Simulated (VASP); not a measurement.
# Hf (P6/mmm) in VASP: single point with PBEsol

Aim: the single point of Hf with PBEsol.

Program: VASP 6.6.1. These are calculated values, not measurements. Logs are shortened: lines on timing, memory, paths and dates and some standing lists are left out, and cuts for length are marked.

### 1 The cell of the first run

Symmetry: P6/mmm, No. 191, hexagonal system. Conventional cell: a = 4.962 Å, b = 4.962 Å, c = 3.086 Å, α = 90.00°, β = 90.00°, γ = 120.00°. Within 3.8 Å of Hf (site symmetry -6m2) lie 11 Hf at 2.87 to 3.25 Å. Within 4.1 Å of Hf (site symmetry 6/mmm) lie 14 Hf at 3.09 to 3.25 Å.

This isn't the form of Hf at room conditions, which is hcp.

### 2 Single point, PBEsol

Input file INCAR:

```
SYSTEM = Hf
ALGO = Normal
EDIFF = 1E-6
ENCUT = 500
GGA = PS
GGA_COMPAT = .FALSE.
ISIF = 2
ISMEAR = 1
LASPH = .TRUE.
LCHARG = .FALSE.
LREAL = .FALSE.
LWAVE = .FALSE.
NBANDS = 22
NELM = 120
PREC = Accurate
SIGMA = 0.1
```

Input file KPOINTS:

```
k-points
0
G
  5 5 7
  0 0 0
```

Input file POSCAR:

```
Hf
1.0
    4.9623295400      0.0000000000      0.0000000000
   -2.4811647700      4.2975034500      0.0000000000
    0.0000000000      0.0000000000      3.0862322500
Hf
3
Direct
    0.6666666700      0.3333333300      0.5000000000
    0.3333333300      0.6666666700      0.5000000000
    0.0000000000      0.0000000000      0.0000000000
```

Potentials or basis: VASP PAW PBE potentials, release 64 (Hf_pv).

The run is started by

```bash
$ cat potpaw_PBE.64/Hf_pv/POTCAR > POTCAR
$ mpirun -np 1 vasp_std > vasp.out
```

OUTCAR:

```text
SYSTEM = Hf
   EDIFF = 1E-6
   ENCUT = 500
   GGA = PS
   ISIF = 2
   ISMEAR = 1
   LASPH = .TRUE.
   LREAL = .FALSE.
   NELM = 120
   PREC = Accurate

 ion  position               nearest neighbor table
   1  0.667  0.333  0.500-   2 2.87   2 2.87   2 2.87   3 3.25   3 3.25   3 3.25   3 3.25   3 3.25
                             3 3.25
   2  0.333  0.667  0.500-   1 2.87   1 2.87   1 2.87   3 3.25   3 3.25   3 3.25   3 3.25   3 3.25
                             3 3.25
   3  0.000  0.000  0.000-   1 3.25   2 3.25   1 3.25   2 3.25   1 3.25   1 3.25   2 3.25   2 3.25
                             1 3.25   1 3.25   2 3.25   2 3.25

  LATTYP: Found a hexagonal cell.
 ALAT       =     4.9623295400
 C/A-ratio  =     0.6219321440

  Lattice vectors:

 A1 = (   4.9623295400,   0.0000000000,   0.0000000000)
 A2 = (  -2.4811647700,   4.2975034500,   0.0000000000)
 A3 = (   0.0000000000,   0.0000000000,   3.0862322500)

Analysis of symmetry for initial positions (statically):
=====================================================================
 Subroutine PRICEL returns:
 Original cell was already a primitive cell.

 Routine SETGRP: Setting up the symmetry group for a
 hexagonal supercell.

 Subroutine GETGRP returns: Found 24 space group operations
 (whereof 24 operations were pure point group operations)
 out of a pool of 24 trial point group operations.

The static configuration has the point symmetry D_6h.

Analysis of symmetry for dynamics (positions and initial velocities):
=====================================================================
 Subroutine PRICEL returns:
 Original cell was already a primitive cell.

 Routine SETGRP: Setting up the symmetry group for a
 hexagonal supercell.

 Subroutine GETGRP returns: Found 24 space group operations
 (whereof 24 operations were pure point group operations)
 out of a pool of 24 trial point group operations.

The dynamic configuration has the point symmetry D_6h.

 Subroutine INISYM returns: Found 24 space group operations
 (whereof 24 operations are pure point group operations),
 and found     1 'primitive' translations

----------------------------------------------------------------------------------------

                                     Primitive cell

  volume of cell :      65.8158

  direct lattice vectors                    reciprocal lattice vectors
     4.962329540  0.000000000  0.000000000     0.201518257  0.116346620  0.000000000
    -2.481164770  4.297503450  0.000000000     0.000000000  0.232693240  0.000000000
     0.000000000  0.000000000  3.086232250     0.000000000  0.000000000  0.324019685

  length of vectors
     4.962329540  4.962329546  3.086232250     0.232693240  0.232693240  0.324019685

  position of ions in fractional coordinates (direct lattice)
     0.666666670  0.333333330  0.500000000
     0.333333330  0.666666670  0.500000000
     0.000000000  0.000000000  0.000000000

  ion indices of the primitive-cell ions
   primitive index   ion index
                 1           1
                 2           2
                 3           3

----------------------------------------------------------------------------------------

 KPOINTS: k-points

Automatic generation of k-mesh.
 Grid dimensions read from file:
 generate k-points for:    5    5    7

 Generating k-lattice:

  Cartesian coordinates                     Fractional coordinates (reciprocal lattice)
     0.040303651  0.023269324  0.000000000     0.200000000  0.000000000  0.000000000
     0.000000000  0.046538648  0.000000000     0.000000000  0.200000000  0.000000000
     0.000000000  0.000000000  0.046288526     0.000000000  0.000000000  0.142857143

  Length of vectors
     0.046538648  0.046538648  0.046288526

  Shift w.r.t. Gamma in fractional coordinates (k-lattice)
     0.000000000  0.000000000  0.000000000

 Subroutine IBZKPT returns following result:
 ===========================================

 Found     20 irreducible k-points:

 Following reciprocal coordinates:
            Coordinates               Weight
  0.000000  0.000000  0.000000      1.000000
  0.200000  0.000000  0.000000      6.000000
  0.400000 -0.000000  0.000000      6.000000
  0.200000  0.200000  0.000000      6.000000
  0.400000  0.200000  0.000000      6.000000
  0.000000  0.000000  0.142857      2.000000
[... 12 lines left out ...]
  0.200000  0.200000  0.428571     12.000000
  0.400000  0.200000  0.428571     12.000000
   k-points           NKPTS =     20   k-points in BZ     NKDIM =     20   number of bands    NBANDS=     22
   number of dos      NEDOS =    301   number of ions     NIONS =      3
   total plane-waves  NPLWV =  31104
   dimension x,y,z NGX =    36 NGY =   36 NGZ =   24
   dimension x,y,z NGXF=    72 NGYF=   72 NGZF=   48
   ions per type =               3
   NGX,Y,Z   is equivalent  to a cutoff of  12.06, 12.06, 12.93 a.u.
   NGXF,Y,Z  is equivalent  to a cutoff of  24.12, 24.12, 25.86 a.u.
 SYSTEM =  Hf
   PREC   = accura    normal or accurate (medium, high low for compatibility)
   ISTART =      0    job   : 0-new  1-cont  2-samecut
   ICHARG =      2    charge: 1-file 2-atom 10-const
   ISPIN  =      1    spin polarized calculation?
   LNONCOLLINEAR =      F non collinear calculations
   LSORBIT =      F    spin-orbit coupling
   LASPH  =      T    aspherical Exc in radial PAW
   ENCUT  =  500.0 eV  36.75 Ry    6.06 a.u.   9.05  9.05  5.63*2*pi/ulx,y,z
   NELM   =    120;   NELMIN=  2; NELMDL= -5     # of ELM steps
   EDIFF  = 0.1E-05   stopping-criterion for ELM
   LREAL  =      F    real-space projection
[... 7 lines left out ...]
   TEBEG  =    0.0;   TEEND  =   0.0 temperature during run
   PSTRESS=    0.0 pullay stress
   NELECT =      30.0000    total number of electrons
   NUPDOWN=      -1.0000    fix difference up-down
   EMIN   =  10.00;   EMAX   =-10.00  energy-range for DOS
   EFERMI =   0.00;   METHOD = LEGACY
   ISMEAR =     1;   SIGMA  =   0.10  broadening in eV -4-tet -1-fermi 0-gaus
   EFERMI_NEDOS =   21; number of points for ismear=-14 and -15
   IALGO  =     38    algorithm
   IMIX   =      4    mixing-type and parameters
     AMIX     =   0.40;   BMIX     =  1.00
     AMIX_MAG =   1.60;   BMIX_MAG =  1.00
  volume/ion in A,a.u.               =      21.94       148.05
  Fermi-wavevector in a.u.,A,eV,Ry     =   1.259907  2.380879 21.597416  1.587365
  Thomas-Fermi vector in A             =   2.393443
   LORBIT       =      0    0 simple, 1 ext, 2 COOP (PROOUT), +10 PAW based schemes
   GGA     = PS    functional components
   LHFCALC =     F    Hartree Fock is set to
   AEXX    =    0.0000 exact exchange contribution
   IVDW    =     0    specifies the selected vdW correction
   LEPSILON=     F    determine dielectric tensor
   LRPA    =     F    only Hartree local field effects (RPA)
 non-spin polarized calculation
 Methfessel and Paxton  Order N= 1 SIGMA  =   0.10
  energy-cutoff  :      500.00
  volume of cell :       65.82
 maximum number of plane-waves:      1681
   NGX = 19   NGY = 19   NGZ = 11

 number of electron      29.9999997 magnetization

 Free energy of the ion-electron system (eV)
  ---------------------------------------------------
  ext. energy  EPLUGINS =         0.00000000
  ---------------------------------------------------
  free energy    TOTEN  =       -31.38205659 eV

  energy without entropy =      -31.38495022  energy(sigma->0) =      -31.38302113

 E-fermi :   4.6722     XC(G=0): -11.4783

 val. band max:        4.5865713925   @ k =   0.4000   0.2000   0.4286
 cond. band min:       4.6933651705   @ k =   0.2000   0.2000   0.0000
 fundamental gap:      0.1067937780
 Fermi energy:         4.6722236207

 k-point     1 :       0.0000    0.0000    0.0000
  band No.  band energies     occupation
      1     -25.9603      2.00000
      2     -25.9603      2.00000
      3     -25.8742      2.00000
      4     -25.8742      2.00000
      5     -25.5454      2.00000
      6     -25.2764      2.00000
[... 14 lines left out ...]
     21       7.5985      0.00000
     22       7.6342      0.00000

 k-point     2 :       0.2000    0.0000    0.0000
  band No.  band energies     occupation
      1     -26.0760      2.00000
      2     -26.0253      2.00000
      3     -25.7542      2.00000
      4     -25.7214      2.00000
      5     -25.5315      2.00000
      6     -25.2778      2.00000
[... 14 lines left out ...]
     21       7.2912      0.00000
     22       8.6899      0.00000

 k-point     3 :       0.4000   -0.0000    0.0000
  band No.  band energies     occupation
      1     -26.1665      2.00000
      2     -25.9627      2.00000
      3     -25.6798      2.00000
      4     -25.6565      2.00000
      5     -25.5078      2.00000
      6     -25.3140      2.00000
[... 14 lines left out ...]
     21       8.3930      0.00000
     22       8.5257      0.00000

 k-point     4 :       0.2000    0.2000    0.0000
  band No.  band energies     occupation
      1     -26.0816      2.00000
      2     -26.0620      2.00000
      3     -25.7486      2.00000
      4     -25.5768      2.00000
      5     -25.5128      2.00000
      6     -25.3218      2.00000
[... 14 lines left out ...]
     21       8.0914      0.00000
     22       8.7547      0.00000

 k-point     5 :       0.4000    0.2000    0.0000
  band No.  band energies     occupation
      1     -26.1031      2.00000
      2     -25.9531      2.00000
      3     -25.8703      2.00000
      4     -25.5056      2.00000
      5     -25.5011      2.00000
      6     -25.3719      2.00000
[... 317 lines left out ...]
 k-point    18 :       0.4000   -0.0000    0.4286
  band No.  band energies     occupation
      1     -26.0902      2.00000
      2     -26.0164      2.00000
      3     -25.9086      2.00000
      4     -25.7918      2.00000
      5     -25.7212      2.00000
      6     -25.6274      2.00000
[... 14 lines left out ...]
     21       8.9046      0.00000
     22       9.1100      0.00000

 k-point    19 :       0.2000    0.2000    0.4286
  band No.  band energies     occupation
      1     -26.1057      2.00000
      2     -25.9958      2.00000
      3     -25.8823      2.00000
      4     -25.7899      2.00000
      5     -25.6834      2.00000
      6     -25.6515      2.00000
[... 14 lines left out ...]
     21       8.8089      0.00000
     22      10.2426      0.00000

 k-point    20 :       0.4000    0.2000    0.4286
  band No.  band energies     occupation
      1     -26.1521      2.00000
      2     -26.0001      2.00000
      3     -25.9156      2.00000
      4     -25.7642      2.00000
      5     -25.6690      2.00000
      6     -25.6219      2.00000
[... 14 lines left out ...]
     21       8.3276      0.00000
     22       9.6538      0.00000

------------------------ aborting loop because EDIFF is reached ----------------------------------------

  FORCE on cell =-STRESS in cart. coord.  units (eV):
  Direction    XX          YY          ZZ          XY          YZ          ZX
  --------------------------------------------------------------------------------------
  -------------------------------------------------------------------------------------
  Total       -1.7048110     -1.7048110     -0.9006321      0.0000000      0.0000000      0.0000000
  in kB      -41.5007905    -41.5007906    -21.9243926      0.0000000      0.0000000      0.0000000
  external PRESSURE =     -34.9753246 kB  Pullay stress =       0.0000000 kB

 VOLUME and BASIS-vectors are now :
 -----------------------------------------------------------------------------
  energy-cutoff  :      500.00
  volume of cell :       65.82
      direct lattice vectors                 reciprocal lattice vectors
     4.962329540  0.000000000  0.000000000     0.201518257  0.116346620  0.000000000
    -2.481164770  4.297503450  0.000000000     0.000000000  0.232693240  0.000000000
     0.000000000  0.000000000  3.086232250     0.000000000  0.000000000  0.324019685

 POSITION                                       TOTAL-FORCE (eV/Angst)
 -----------------------------------------------------------------------------------
      2.48116      1.43250      1.54312         0.000000     -0.000000      0.000000
     -0.00000      2.86500      1.54312        -0.000000     -0.000000      0.000000
      0.00000      0.00000      0.00000        -0.000000      0.000000      0.000000
 -----------------------------------------------------------------------------------
    total drift:                               -0.000000      0.000000      0.000000

  FREE ENERGIE OF THE ION-ELECTRON SYSTEM (eV)
  ---------------------------------------------------
  free  energy   TOTEN  =       -31.3820565859 eV

  energy  without entropy=      -31.3849502158  energy(sigma->0) =      -31.38302113
```

It took 28 s on 1 thread of Intel Xeon (Emerald Rapids), shared host; peak memory 0.18 GiB.

What came out:

```
Free energy            : -31.3821 eV
Pressure               : -3.5 GPa
Band gap on the k mesh : zero (bands 15 and 16 overlap by 0.71 eV)
```

Caveat: the cell stands under tension; the PAW data sets were made with another functional, which shifts forces and pressure a little; spin-orbit coupling is left out, which moves the levels of the heavy elements.

The gap in the log of VASP goes by the Fermi energy; the results here count the filled bands.